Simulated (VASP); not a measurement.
# LaPSe4 (F-43m) in VASP: a series of runs

The runs below take LaPSe4 through relaxation of cell and atoms, with PBE.

Program: VASP 6.6.1. These are calculated values, not measurements. Logs are shortened: lines on timing, memory, paths and dates and some standing lists are left out, and cuts for length are marked.

**1. The cell of the first run**

The structure is cubic, space group F-43m (No. 216). The conventional cell has a = 8.518 Å, b = 8.518 Å, c = 8.518 Å, α = 90.00°, β = 90.00°, γ = 90.00°. La (site symmetry -43m) has 12 Se at 3.54 Å and 4 P at 3.69 Å within 4.6 Å. P (site symmetry -43m) has 12 Se at 3.53 Å and 4 La at 3.69 Å within 4.6 Å. Se (site symmetry 3m) has 6 Se at 2.98 to 3.05 Å and 3 P at 3.53 Å and 3 La at 3.54 Å within 3.9 Å.

The cell was generated, and may not be a known phase.

**2. Relaxation of cell and atoms, PBE**

File INCAR:

```
SYSTEM = LaPSe4
PREC = Accurate
ENCUT = 500
EDIFF = 1E-7
ISMEAR = 0
SIGMA = 0.15
LREAL = .FALSE.
LASPH = .TRUE.
NELM = 200
ALGO = Normal
ISIF = 3
LWAVE = .FALSE.
LCHARG = .FALSE.
GGA = PE
IBRION = 2
NSW = 36
EDIFFG = -0.08
GGA_COMPAT = .FALSE.
NELMIN = 4
LMAXMIX = 6
```

File KPOINTS:

```
regular mesh
0
G
  3 3 3
  0 0 0
```

File POSCAR:

```
LaPSe4
1.0
    0.0000000000      4.2592065800      4.2592065800
    4.2592065800      0.0000000000      4.2592065800
    4.2592065800      4.2592065800      0.0000000000
La P Se
1 1 4
Direct
    0.7500000000      0.7500000000      0.7500000000
    0.0000000000      0.0000000000      0.0000000000
    0.3735206500      0.3735206500      0.8794380400
    0.8794380400      0.3735206500      0.3735206500
    0.3735206500      0.3735206500      0.3735206500
    0.3735206500      0.8794380400      0.3735206500
```

Potentials or basis: VASP PAW PBE potentials, release 64 (La, P, Se).

The run is started by

```console
> cat potpaw_PBE.64/La/POTCAR potpaw_PBE.64/P/POTCAR potpaw_PBE.64/Se/POTCAR > POTCAR
> mpirun -np 1 vasp_std > vasp.out
```

OUTCAR:

```text
SYSTEM = LaPSe4
   PREC = Accurate
   ENCUT = 500
   EDIFF = 1E-7
   ISMEAR = 0
   LREAL = .FALSE.
   LASPH = .TRUE.
   NELM = 200
   ISIF = 3
   GGA = PE
   IBRION = 2
   NSW = 36
   EDIFFG = -0.08
   NELMIN = 4

 ion  position               nearest neighbor table
   1  0.750  0.750  0.750-
   2  0.000  0.000  0.000-
   3  0.374  0.374  0.879-
   4  0.879  0.374  0.374-
   5  0.374  0.374  0.374-
   6  0.374  0.879  0.374-

  LATTYP: Found a face centered cubic cell.
 ALAT       =     8.5184131600

  Lattice vectors:

 A1 = (   0.0000000000,   4.2592065800,   4.2592065800)
 A2 = (   4.2592065800,   0.0000000000,   4.2592065800)
 A3 = (   4.2592065800,   4.2592065800,   0.0000000000)

Analysis of symmetry for initial positions (statically):
=====================================================================
 Subroutine PRICEL returns:
 Original cell was already a primitive cell.

 Routine SETGRP: Setting up the symmetry group for a
 face centered cubic supercell.

 Subroutine GETGRP returns: Found 24 space group operations
 (whereof 24 operations were pure point group operations)
 out of a pool of 48 trial point group operations.

The static configuration has the point symmetry T_d .

Analysis of symmetry for dynamics (positions and initial velocities):
=====================================================================
 Subroutine PRICEL returns:
 Original cell was already a primitive cell.

 Routine SETGRP: Setting up the symmetry group for a
 face centered cubic supercell.

 Subroutine GETGRP returns: Found 24 space group operations
 (whereof 24 operations were pure point group operations)
 out of a pool of 48 trial point group operations.

The dynamic configuration has the point symmetry T_d .

 Subroutine INISYM returns: Found 24 space group operations
 (whereof 24 operations are pure point group operations),
 and found     1 'primitive' translations

----------------------------------------------------------------------------------------

                                     Primitive cell

  volume of cell :     154.5312

  direct lattice vectors                    reciprocal lattice vectors
     0.000000000  4.259206580  4.259206580    -0.117392756  0.117392756  0.117392756
     4.259206580  0.000000000  4.259206580     0.117392756 -0.117392756  0.117392756
     4.259206580  4.259206580  0.000000000     0.117392756  0.117392756 -0.117392756

  length of vectors
     6.023427710  6.023427710  6.023427710     0.203330218  0.203330218  0.203330218

  position of ions in fractional coordinates (direct lattice)
     0.750000000  0.750000000  0.750000000
     0.000000000  0.000000000  0.000000000
     0.373520650  0.373520650  0.879438040
     0.879438040  0.373520650  0.373520650
     0.373520650  0.373520650  0.373520650
     0.373520650  0.879438040  0.373520650

  ion indices of the primitive-cell ions
   primitive index   ion index
                 1           1
                 2           2
                 3           3
                 4           4
                 5           5
                 6           6

----------------------------------------------------------------------------------------

 KPOINTS: regular mesh

Automatic generation of k-mesh.
 Grid dimensions read from file:
 generate k-points for:    3    3    3

 Generating k-lattice:

  Cartesian coordinates                     Fractional coordinates (reciprocal lattice)
    -0.039130919  0.039130919  0.039130919     0.333333333  0.000000000  0.000000000
     0.039130919 -0.039130919  0.039130919     0.000000000  0.333333333  0.000000000
     0.039130919  0.039130919 -0.039130919     0.000000000  0.000000000  0.333333333

  Length of vectors
     0.067776739  0.067776739  0.067776739

  Shift w.r.t. Gamma in fractional coordinates (k-lattice)
     0.000000000  0.000000000  0.000000000

 Subroutine IBZKPT returns following result:
 ===========================================

 Found      4 irreducible k-points:

 Following reciprocal coordinates:
            Coordinates               Weight
  0.000000  0.000000  0.000000      1.000000
  0.333333  0.000000  0.000000      8.000000
  0.333333  0.333333  0.000000      6.000000
 -0.333333  0.333333  0.000000     12.000000
   k-points           NKPTS =      4   k-points in BZ     NKDIM =      4   number of bands    NBANDS=     24
   number of dos      NEDOS =    301   number of ions     NIONS =      6
   total plane-waves  NPLWV = 110592
   dimension x,y,z NGX =    48 NGY =   48 NGZ =   48
   dimension x,y,z NGXF=    96 NGYF=   96 NGZF=   96
   ions per type =               1   1   4
   NGX,Y,Z   is equivalent  to a cutoff of  13.25, 13.25, 13.25 a.u.
   NGXF,Y,Z  is equivalent  to a cutoff of  26.50, 26.50, 26.50 a.u.
 SYSTEM =  LaPSe4
   PREC   = accura    normal or accurate (medium, high low for compatibility)
   ISTART =      0    job   : 0-new  1-cont  2-samecut
   ICHARG =      2    charge: 1-file 2-atom 10-const
   ISPIN  =      1    spin polarized calculation?
   LNONCOLLINEAR =      F non collinear calculations
   LSORBIT =      F    spin-orbit coupling
   LASPH  =      T    aspherical Exc in radial PAW
   ENCUT  =  500.0 eV  36.75 Ry    6.06 a.u.  10.98 10.98 10.98*2*pi/ulx,y,z
   NELM   =    200;   NELMIN=  4; NELMDL= -5     # of ELM steps
   EDIFF  = 0.1E-06   stopping-criterion for ELM
   LREAL  =      F    real-space projection
   EDIFFG = -.8E-01   stopping-criterion for IOM
   NSW    =     36    number of steps for IOM
   IBRION =      2    ionic relax: 0-MD 1-quasi-New 2-CG
   NFREE  =      1    steps in history (QN), initial steepest desc. (CG)
   ISIF   =      3    stress and relaxation
   ISYM   =      2    0-nonsym 1-usesym 2-fastsym
   POTIM  = 0.5000    time-step for ionic-motion
   TEBEG  =    0.0;   TEEND  =   0.0 temperature during run
   PSTRESS=    0.0 pullay stress
   NELECT =      40.0000    total number of electrons
   NUPDOWN=      -1.0000    fix difference up-down
   EMIN   =  10.00;   EMAX   =-10.00  energy-range for DOS
   EFERMI =   0.00;   METHOD = LEGACY
   ISMEAR =     0;   SIGMA  =   0.15  broadening in eV -4-tet -1-fermi 0-gaus
   EFERMI_NEDOS =   21; number of points for ismear=-14 and -15
   IALGO  =     38    algorithm
   IMIX   =      4    mixing-type and parameters
     AMIX     =   0.40;   BMIX     =  1.00
     AMIX_MAG =   1.60;   BMIX_MAG =  1.00
  volume/ion in A,a.u.               =      25.76       173.80
  Fermi-wavevector in a.u.,A,eV,Ry     =   1.043333  1.971613 14.810526  1.088543
  Thomas-Fermi vector in A             =   2.178037
   LORBIT       =      0    0 simple, 1 ext, 2 COOP (PROOUT), +10 PAW based schemes
   GGA     = PE    functional components
   LHFCALC =     F    Hartree Fock is set to
   AEXX    =    0.0000 exact exchange contribution
   IVDW    =     0    specifies the selected vdW correction
   LEPSILON=     F    determine dielectric tensor
   LRPA    =     F    only Hartree local field effects (RPA)
 conjugate gradient relaxation of ions
 non-spin polarized calculation
 Gauss-broadening in eV      SIGMA  =   0.15
  energy-cutoff  :      500.00
  volume of cell :      154.53
 maximum number of plane-waves:      3944
 NGX is ok and might be reduce to    48

--------------------------------------- Ionic step        1  -------------------------------------------

 number of electron      40.0000000 magnetization

 Free energy of the ion-electron system (eV)
  ---------------------------------------------------
  ext. energy  EPLUGINS =         0.00000000
  ---------------------------------------------------
  free energy    TOTEN  =       -24.17101578 eV

  energy without entropy =      -24.07800374  energy(sigma->0) =      -24.12450976

 E-fermi :   4.8989     XC(G=0):  -9.7004

 val. band max:        4.8903474850   @ k =  -0.3333   0.3333   0.0000
 cond. band min:       4.9540438028   @ k =   0.3333   0.3333   0.0000
 fundamental gap:      0.0636963178
 Fermi energy:         4.8989311564

 k-point     1 :       0.0000    0.0000    0.0000
  band No.  band energies     occupation
      1     -28.3486      2.00000
      2     -11.9663      2.00000
      3     -11.9663      2.00000
      4     -11.9663      2.00000
      5      -9.7193      2.00000
      6      -6.9424      2.00000
[... 16 lines left out ...]
     23       6.5031      0.00000
     24       6.5111      0.00000

 k-point     2 :       0.3333    0.0000    0.0000
  band No.  band energies     occupation
      1     -28.3483      2.00000
      2     -12.0246      2.00000
      3     -11.9690      2.00000
      4     -11.9690      2.00000
      5      -9.2890      2.00000
      6      -7.6857      2.00000
[... 16 lines left out ...]
     23       6.4797      0.00000
     24       6.4848      0.00000
[... 105 lines left out ...]
 VOLUME and BASIS-vectors are now :
 -----------------------------------------------------------------------------
  energy-cutoff  :      500.00
  volume of cell :      131.67
      direct lattice vectors                 reciprocal lattice vectors
     0.000000000  4.037864386  4.037864386    -0.123827834  0.123827834  0.123827834
     4.037864386  0.000000000  4.037864386     0.123827834 -0.123827834  0.123827834
     4.037864386  4.037864386 -0.000000000     0.123827834  0.123827834 -0.123827834

 POSITION                                       TOTAL-FORCE (eV/Angst)
 -----------------------------------------------------------------------------------
      6.05680      6.05680      6.05680         0.000000      0.000000      0.000000
      8.07573      8.07573      8.07573         0.000000      0.000000      0.000000
      5.06301      5.06301      3.01272        -0.014250     -0.014250      0.014250
      3.01272      5.06301      5.06301         0.014250     -0.014250     -0.014250
      3.01272      3.01272      3.01272         0.014250      0.014250      0.014250
      5.06301      3.01272      5.06301        -0.014250      0.014250     -0.014250
 -----------------------------------------------------------------------------------
    total drift:                                0.000028      0.000028      0.000028

  FREE ENERGIE OF THE ION-ELECTRON SYSTEM (eV)
  ---------------------------------------------------
  free  energy   TOTEN  =       -24.6454953812 eV

  energy  without entropy=      -24.5431146615  energy(sigma->0) =      -24.59430502

--------------------------------------- Ionic step        3  -------------------------------------------

 number of electron      40.0000000 magnetization

 Free energy of the ion-electron system (eV)
  ---------------------------------------------------
  ext. energy  EPLUGINS =         0.00000000
  ---------------------------------------------------
  free energy    TOTEN  =       -24.65426544 eV

  energy without entropy =      -24.55226834  energy(sigma->0) =      -24.60326689

 E-fermi :   6.4238     XC(G=0): -10.3340

 val. band max:        6.3662810024   @ k =   0.3333   0.3333   0.0000
 cond. band min:       6.4755638532   @ k =   0.3333   0.3333   0.0000
 fundamental gap:      0.1092828508
 Fermi energy:         6.4237711474

 k-point     1 :       0.0000    0.0000    0.0000
  band No.  band energies     occupation
      1     -26.3849      2.00000
      2     -10.1067      2.00000
      3     -10.1067      2.00000
      4     -10.1067      2.00000
      5      -9.2159      2.00000
      6      -5.6199      2.00000
[... 16 lines left out ...]
     23       8.4977      0.00000
     24       8.4977      0.00000

 k-point     2 :       0.3333    0.0000    0.0000
  band No.  band energies     occupation
      1     -26.3839      2.00000
      2     -10.3249      2.00000
      3     -10.1134      2.00000
      4     -10.1134      2.00000
      5      -8.5452      2.00000
      6      -6.6789      2.00000
[... 16 lines left out ...]
     23       8.4259      0.00000
     24       8.4259      0.00000
[... 57 lines left out ...]
  FORCE on cell =-STRESS in cart. coord.  units (eV):
  Direction    XX          YY          ZZ          XY          YZ          ZX
  --------------------------------------------------------------------------------------
  -------------------------------------------------------------------------------------
  Total        0.0247836      0.0247836      0.0247836      0.0000000      0.0000000      0.0000000
  in kB        0.2962700      0.2962700      0.2962700      0.0000000      0.0000000      0.0000000
  external PRESSURE =       0.2962700 kB  Pullay stress =       0.0000000 kB

 VOLUME and BASIS-vectors are now :
 -----------------------------------------------------------------------------
  energy-cutoff  :      500.00
  volume of cell :      134.03
      direct lattice vectors                 reciprocal lattice vectors
     0.000000000  4.061805505  4.061805505    -0.123097967  0.123097967  0.123097967
     4.061805505  0.000000000  4.061805505     0.123097967 -0.123097967  0.123097967
     4.061805505  4.061805505 -0.000000000     0.123097967  0.123097967 -0.123097967

 POSITION                                       TOTAL-FORCE (eV/Angst)
 -----------------------------------------------------------------------------------
      6.09271      6.09271      6.09271         0.000000     -0.000000      0.000000
      0.00000      0.00000      0.00000         0.000000     -0.000000     -0.000000
      5.09260      5.09260      3.03101         0.002428      0.002428     -0.002428
      3.03101      5.09260      5.09260        -0.002428      0.002428      0.002428
      3.03101      3.03101      3.03101        -0.002428     -0.002428     -0.002428
      5.09260      3.03101      5.09260         0.002428     -0.002428      0.002428
 -----------------------------------------------------------------------------------
    total drift:                                0.000028      0.000028      0.000028

  FREE ENERGIE OF THE ION-ELECTRON SYSTEM (eV)
  ---------------------------------------------------
  free  energy   TOTEN  =       -24.6542654364 eV

  energy  without entropy=      -24.5522683377  energy(sigma->0) =      -24.60326689

 reached required accuracy - stopping structural energy minimisation
```

It took 2.2 min on 1 thread of Intel Xeon (Emerald Rapids), shared host; peak memory 0.35 GiB.

Results:

```yaml
Free_energy: -24.6543 eV
Relaxed_volume: 22.34 Å³/atom
Relaxed_cell: a = 5.744 Å, b = 5.744 Å, c = 5.744 Å, α = 60.00°, β = 60.00°, γ = 60.00°
Space_group_after_relaxing_to_0.1_Å: F-43m (No. 216)
Energy_gained_by_relaxing: 80.5 meV/atom
Ionic_steps: 3
Pressure_after_relaxing: 0.0 GPa
Largest_force_after_relaxing: 0.004 eV/Å
Band_gap_on_the_k_mesh: zero (bands 20 and 21 overlap by 1.12 eV)
```

Forces in eV/Å, atoms in the order of the input:
```
La   0.000  0.000  0.000
P    0.000  0.000  0.000
Se   0.002  0.002 -0.002
Se  -0.002  0.002  0.002
Se  -0.002 -0.002 -0.002
Se   0.002 -0.002  0.002
```

The path:
```csv
step,energy change (eV),largest force (eV/Å),pressure (GPa),volume (Å³)
1,0.0000,0.1413,-6.70,154.53
2,-0.4745,0.0247,1.18,131.67
3,-0.4832,0.0042,0.03,134.03
```

Final structure:
```yaml
crystal:
  lattice:
    - [0.00000, 4.06181, 4.06181]
    - [4.06181, 0.00000, 4.06181]
    - [4.06181, 4.06181, 0.00000]
  atoms:
    - { symbol: La, position: [0.75000, 0.75000, 0.75000] }
    - { symbol: P, position: [0.00000, 0.00000, 0.00000] }
    - { symbol: Se, position: [0.37311, 0.37311, 0.88067] }
    - { symbol: Se, position: [0.88067, 0.37311, 0.37311] }
    - { symbol: Se, position: [0.37311, 0.37311, 0.37311] }
    - { symbol: Se, position: [0.37311, 0.88067, 0.37311] }
```

Caveat: the k points lie up to 0.45 Å⁻¹ apart in the final cell, too coarse for converged energies and pressures of a metal; spin-orbit coupling is left out, which moves the levels of the heavy elements.

(Continued in part 2 of 2.)

The gap in the log of VASP goes by the Fermi energy; the results here count the filled bands.